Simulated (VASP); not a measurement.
# Li (Im-3m) in VASP: a series of runs, part 2 of 3

VASP 6.6.1. The steps go on from the part before.

## Step 3: Relaxation of cell and atoms, PBEsol, target pressure 45 GPa, at which the enthalpy is minimised

File INCAR:

```
SYSTEM = Li
PREC = Accurate ; ENCUT = 750
EDIFF = 1E-7 ; ISMEAR = -1
SIGMA = 0.05 ; LREAL = .False.
LASPH = .True. ; NELM = 120
ALGO = Normal ; ISIF = 3
LWAVE = .False. ; LCHARG = .False.
GGA = PS ; IBRION = 2
NSW = 80 ; EDIFFG = -0.01
PSTRESS = 450.0 ; GGA_COMPAT = .False.
NELMIN = 4
```

File KPOINTS:

```
Automatic mesh
0
Gamma
  10 10 10
  0 0 0
```

File POSCAR:

```
Li
1.0
    3.0391430000      0.0000000000      0.0000000000
   -1.0130476349      2.8653315103      0.0000000000
   -1.0130476349     -1.4326656878      2.4814499170
Li
1
Direct
    0.0000000000      0.0000000000      0.0000000000
```

Potentials or basis: VASP PAW PBE potentials, release 64 (Li_sv).

On the command line:

```console
cat potpaw_PBE.64/Li_sv/POTCAR > POTCAR
mpirun -np 1 vasp_std > vasp.out
```

OUTCAR:

```text
SYSTEM = Li
   PREC = Accurate
   ENCUT = 750
   EDIFF = 1E-7
   ISMEAR = -1
   LREAL = .False.
   LASPH = .True.
   NELM = 120
   ISIF = 3
   GGA = PS
   IBRION = 2
   NSW = 80
   EDIFFG = -0.01
   PSTRESS = 450.0
   NELMIN = 4

 ion  position               nearest neighbor table
   1  0.000  0.000  0.000-

  LATTYP: Found a body centered cubic cell.
 ALAT       =     3.5093000583

  Lattice vectors:

 A1 = (   3.0391430000,   0.0000000000,   0.0000000000)
 A2 = (  -1.0130476349,   2.8653315103,   0.0000000000)
 A3 = (  -1.0130476349,  -1.4326656878,   2.4814499170)

Analysis of symmetry for initial positions (statically):
=====================================================================
 Subroutine PRICEL returns:
 Original cell was already a primitive cell.

 Routine SETGRP: Setting up the symmetry group for a
 body centered cubic supercell.

 Subroutine GETGRP returns: Found 48 space group operations
 (whereof 48 operations were pure point group operations)
 out of a pool of 48 trial point group operations.

The static configuration has the point symmetry O_h .

Analysis of symmetry for dynamics (positions and initial velocities):
=====================================================================
 Subroutine PRICEL returns:
 Original cell was already a primitive cell.

 Routine SETGRP: Setting up the symmetry group for a
 body centered cubic supercell.

 Subroutine GETGRP returns: Found 48 space group operations
 (whereof 48 operations were pure point group operations)
 out of a pool of 48 trial point group operations.

The dynamic configuration has the point symmetry O_h .

 Subroutine INISYM returns: Found 48 space group operations
 (whereof 48 operations are pure point group operations),
 and found     1 'primitive' translations

----------------------------------------------------------------------------------------

                                     Primitive cell

  volume of cell :      21.6088

  direct lattice vectors                    reciprocal lattice vectors
     3.039143000  0.000000000  0.000000000     0.329040127  0.116333249  0.201495091
    -1.013047635  2.865331510  0.000000000     0.000000000  0.348999757  0.201495091
    -1.013047635 -1.432665688  2.481449917     0.000000000  0.000000000  0.402990201

  length of vectors
     3.039143000  3.039143000  3.039143000     0.402990201  0.402990201  0.402990201

  position of ions in fractional coordinates (direct lattice)
     0.000000000  0.000000000  0.000000000

  ion indices of the primitive-cell ions
   primitive index   ion index
                 1           1

----------------------------------------------------------------------------------------

 KPOINTS: Automatic mesh

Automatic generation of k-mesh.
 Grid dimensions read from file:
 generate k-points for:   10   10   10

 Generating k-lattice:

  Cartesian coordinates                     Fractional coordinates (reciprocal lattice)
     0.032904013  0.011633325  0.020149509     0.100000000  0.000000000  0.000000000
     0.000000000  0.034899976  0.020149509     0.000000000  0.100000000  0.000000000
     0.000000000  0.000000000  0.040299020     0.000000000  0.000000000  0.100000000

  Length of vectors
     0.040299020  0.040299020  0.040299020

  Shift w.r.t. Gamma in fractional coordinates (k-lattice)
     0.000000000  0.000000000  0.000000000

 Subroutine IBZKPT returns following result:
 ===========================================

 Found     47 irreducible k-points:

 Following reciprocal coordinates:
            Coordinates               Weight
  0.000000  0.000000  0.000000      1.000000
  0.100000  0.000000  0.000000     12.000000
  0.200000  0.000000  0.000000     12.000000
  0.300000 -0.000000  0.000000     12.000000
  0.400000 -0.000000  0.000000     12.000000
  0.500000 -0.000000  0.000000      6.000000
[... 16 lines left out ...]
  0.300000  0.300000  0.100000      8.000000
 -0.300000  0.300000  0.100000     24.000000
 [... further k-points ...]
   k-points           NKPTS =     47   k-points in BZ     NKDIM =     47   number of bands    NBANDS=      5
   number of dos      NEDOS =    301   number of ions     NIONS =      1
   total plane-waves  NPLWV =  21952
   dimension x,y,z NGX =    28 NGY =   28 NGZ =   28
   dimension x,y,z NGXF=    56 NGYF=   56 NGZF=   56
   ions per type =               1
   NGX,Y,Z   is equivalent  to a cutoff of  15.32, 15.32, 15.32 a.u.
   NGXF,Y,Z  is equivalent  to a cutoff of  30.63, 30.63, 30.63 a.u.
 SYSTEM =  Li
   PREC   = accura    normal or accurate (medium, high low for compatibility)
   ISTART =      0    job   : 0-new  1-cont  2-samecut
   ICHARG =      2    charge: 1-file 2-atom 10-const
   ISPIN  =      1    spin polarized calculation?
   LNONCOLLINEAR =      F non collinear calculations
   LSORBIT =      F    spin-orbit coupling
   LASPH  =      T    aspherical Exc in radial PAW
   ENCUT  =  750.0 eV  55.12 Ry    7.42 a.u.   6.79  6.79  6.79*2*pi/ulx,y,z
   NELM   =    120;   NELMIN=  4; NELMDL= -5     # of ELM steps
   EDIFF  = 0.1E-06   stopping-criterion for ELM
   LREAL  =      F    real-space projection
   EDIFFG = -.1E-01   stopping-criterion for IOM
   NSW    =     80    number of steps for IOM
   IBRION =      2    ionic relax: 0-MD 1-quasi-New 2-CG
   NFREE  =      1    steps in history (QN), initial steepest desc. (CG)
   ISIF   =      3    stress and relaxation
   ISYM   =      2    0-nonsym 1-usesym 2-fastsym
   POTIM  = 0.5000    time-step for ionic-motion
   TEBEG  =    0.0;   TEEND  =   0.0 temperature during run
   PSTRESS=  450.0 pullay stress
   NELECT =       3.0000    total number of electrons
   NUPDOWN=      -1.0000    fix difference up-down
   EMIN   =  10.00;   EMAX   =-10.00  energy-range for DOS
   EFERMI =   0.00;   METHOD = LEGACY
   ISMEAR =    -1;   SIGMA  =   0.05  broadening in eV -4-tet -1-fermi 0-gaus
   EFERMI_NEDOS =   21; number of points for ismear=-14 and -15
   IALGO  =     38    algorithm
   IMIX   =      4    mixing-type and parameters
     AMIX     =   0.40;   BMIX     =  1.00
     AMIX_MAG =   1.60;   BMIX_MAG =  1.00
  volume/ion in A,a.u.               =      21.61       145.82
  Fermi-wavevector in a.u.,A,eV,Ry     =   0.847692  1.601906  9.776897  0.718582
  Thomas-Fermi vector in A             =   1.963238
   LORBIT       =      0    0 simple, 1 ext, 2 COOP (PROOUT), +10 PAW based schemes
   GGA     = PS    functional components
   LHFCALC =     F    Hartree Fock is set to
   AEXX    =    0.0000 exact exchange contribution
   IVDW    =     0    specifies the selected vdW correction
   LEPSILON=     F    determine dielectric tensor
   LRPA    =     F    only Hartree local field effects (RPA)
 conjugate gradient relaxation of ions
 non-spin polarized calculation
  energy-cutoff  :      750.00
  volume of cell :       21.61
 maximum number of plane-waves:      1048
   NGX = 13   NGY = 13   NGZ = 13

--------------------------------------- Ionic step        1  -------------------------------------------

 number of electron       2.9999999 magnetization

 Free energy of the ion-electron system (eV)
  ---------------------------------------------------
  ext. energy  EPLUGINS =         0.00000000
  ---------------------------------------------------
  free energy    TOTEN  =        -1.95873542 eV

  energy without entropy =       -1.95240575  energy(sigma->0) =       -1.95557058

 E-fermi :   0.4778     XC(G=0):  -6.8636

 val. band max:        0.4425046009   @ k =   0.3000   0.2000   0.0000
 cond. band min:       0.5406115458   @ k =  -0.3000   0.4000   0.2000
 fundamental gap:      0.0981069450
 Fermi energy:         0.4777636242

 k-point     1 :       0.0000    0.0000    0.0000
  band No.  band energies     occupation
      1     -45.5610      2.00000
      2      -3.0267      2.00000
      3      14.4397      0.00000
      4      14.4397      0.00000
      5      14.4397      0.00000
[... 290 lines left out ...]
  energy  without entropy=       -1.0680473120  energy(sigma->0) =       -1.07077580

  enthalpy is  TOTEN    =         1.3820608656 eV   P V=        2.4555651481

[... ionic steps 4 to 16 ...]

--------------------------------------- Ionic step       17  -------------------------------------------

 number of electron       3.0000000 magnetization

------------------------ aborting loop because EDIFF is reached ----------------------------------------
[... 69 lines left out ...]
--------------------------------------- Ionic step       19  -------------------------------------------

 number of electron       3.0000000 magnetization

 Free energy of the ion-electron system (eV)
  ---------------------------------------------------
  ext. energy  EPLUGINS =         0.00000000
  ---------------------------------------------------
  free energy    TOTEN  =        -1.10177741 eV

  energy without entropy =       -1.09618621  energy(sigma->0) =       -1.09898181

 E-fermi :   3.9395     XC(G=0):  -9.3905

 val. band max:        3.8994008922   @ k =   0.4000   0.1000   0.0000
 cond. band min:       4.0153945225   @ k =   0.3000   0.2000   0.0000
 fundamental gap:      0.1159936303
 Fermi energy:         3.9395458798

 k-point     1 :       0.0000    0.0000    0.0000
  band No.  band energies     occupation
      1     -41.1549      2.00000
      2      -0.0886      2.00000
      3      29.4575      0.00000
      4      29.4575      0.00000
      5      29.4575      0.00000
[... 216 lines left out ...]
  energy  without entropy=       -1.0961862099  energy(sigma->0) =       -1.09898181

  enthalpy is  TOTEN    =         1.3816036559 eV   P V=        2.4833810613

 reached required accuracy - stopping structural energy minimisation
```

OSZICAR:

```text
N       E                     dE             d eps       ncg     rms          rms(c)
DAV:   1     0.111614363841E+01    0.11161E+01   -0.81417E+02   470   0.485E+02
DAV:   2    -0.170651159954E+01   -0.28227E+01   -0.26683E+01   610   0.664E+01
DAV:   3    -0.195557202596E+01   -0.24906E+00   -0.24877E+00   630   0.133E+01
[... 131 lines left out ...]
DAV:   2    -0.110178990524E+01    0.18449E-04   -0.93861E-05   485   0.176E-01    0.462E-02
DAV:   3    -0.110177661751E+01    0.13288E-04   -0.49766E-05   640   0.678E-02    0.721E-03
DAV:   4    -0.110177692088E+01   -0.30338E-06   -0.22080E-06   540   0.213E-02    0.192E-03
DAV:   5    -0.110177738075E+01   -0.45987E-06   -0.45030E-07   470   0.858E-03    0.200E-04
DAV:   6    -0.110177740542E+01   -0.24675E-07   -0.20225E-08   345   0.228E-03
  19 F= 0.13816037E+01 E0= 0.13843993E+01  d E =-.310576E-03
```

CONTCAR:

```text
Li
   1.00000000000000
     2.2562528450544299    0.0000000163333117    0.0000000282901249
    -0.7520842427021149    2.1272155962086434    0.0000000282692597
    -0.7520842427021147   -1.0636077236219375    1.8422227885285227
  Li
     1
Direct
     0.0000000000000000    0.0000000000000000    0.0000000000000000

  0.00000000E+00  0.00000000E+00  0.00000000E+00
```

Wall time 61 s (1 thread of Intel Xeon (Emerald Rapids), shared host); peak memory 0.15 GiB.

Results:

| Item | Value |
| --- | --- |
| Free energy | -1.1018 eV |
| Relaxed volume | 8.84 Å³/atom |
| Relaxed cell | a = 2.256 Å, b = 2.256 Å, c = 2.256 Å, α = 109.47°, β = 109.47°, γ = 109.47° |
| Space group after relaxing (to 0.1 Å) | Im-3m (No. 229) |
| Energy change on relaxing (the run minimises the enthalpy) | +857.0 meV/atom |
| Ionic steps | 19 |
| Pressure after relaxing | 45.0 GPa |
| Band gap on the k mesh | zero (an odd number of electrons rules out a gap without spin polarisation) |

Step by step:
| step | energy change (eV) | largest force (eV/Å) | pressure (GPa) | volume (Å³) |
| --- | --- | --- | --- | --- |
| 1 | 0.0000 | 0.0000 | -0.88 | 21.61 |
| 2 | 1.3513 | 0.0000 | 72.14 | 7.46 |
| 3 | 0.8852 | 0.0000 | 46.48 | 8.74 |
| 4 | 0.8329 | 0.0000 | 43.73 | 8.93 |
| 5 | 0.8332 | 0.0000 | 43.75 | 8.93 |
| 6 | 0.8340 | 0.0000 | 43.80 | 8.92 |
| 7 | 0.8340 | 0.0000 | 43.80 | 8.92 |
| 8 | 0.8340 | 0.0000 | 43.80 | 8.92 |
| 9 | 0.8340 | 0.0000 | 43.80 | 8.92 |
| 10 | 0.8341 | 0.0000 | 43.80 | 8.92 |
| 11 | 0.8342 | 0.0000 | 43.81 | 8.92 |
| 12 | 0.8345 | 0.0000 | 43.82 | 8.92 |
| 13 | 0.8350 | 0.0000 | 43.85 | 8.92 |
| 14 | 0.8360 | 0.0000 | 43.90 | 8.92 |
| 15 | 0.8381 | 0.0000 | 44.01 | 8.91 |
| 16 | 0.8423 | 0.0000 | 44.23 | 8.89 |
| 17 | 0.8506 | 0.0000 | 44.67 | 8.86 |
| 18 | 0.8675 | 0.0000 | 45.55 | 8.80 |
| 19 | 0.8570 | 0.0000 | 44.99 | 8.84 |

Final structure:
```xyz
1
Lattice="2.2563 0.0000 0.0000 -0.7521 2.1272 0.0000 -0.7521 -1.0636 1.8422" Properties=species:S:1:pos:R:3 pbc="T T T"
Li    0.0000    0.0000    0.0000
```

Levels at points of the mesh, in eV from the Fermi level:
```csv
k point,band 1,band 2,band 3,band 4,band 5
"(0.00, 0.00, 0.00)",-45.09,-4.03,25.52,25.52,25.52
"(0.50, 0.00, 0.00)",-44.73,-0.11,7.34,17.99,20.29
"(0.50, 0.50, 0.50)",-44.53,9.33,9.33,9.33,12.63
```

Caveat: the cell is relaxed towards a set pressure, so the run minimises the enthalpy, not the energy; the volume moved by over 15 % at a fixed basis, so the end points are rough; the PAW data sets were made with another functional, which shifts forces and pressure a little.

(Continued in part 3 of 3.)

The gap in the log of VASP goes by the Fermi energy; the results here count the filled bands.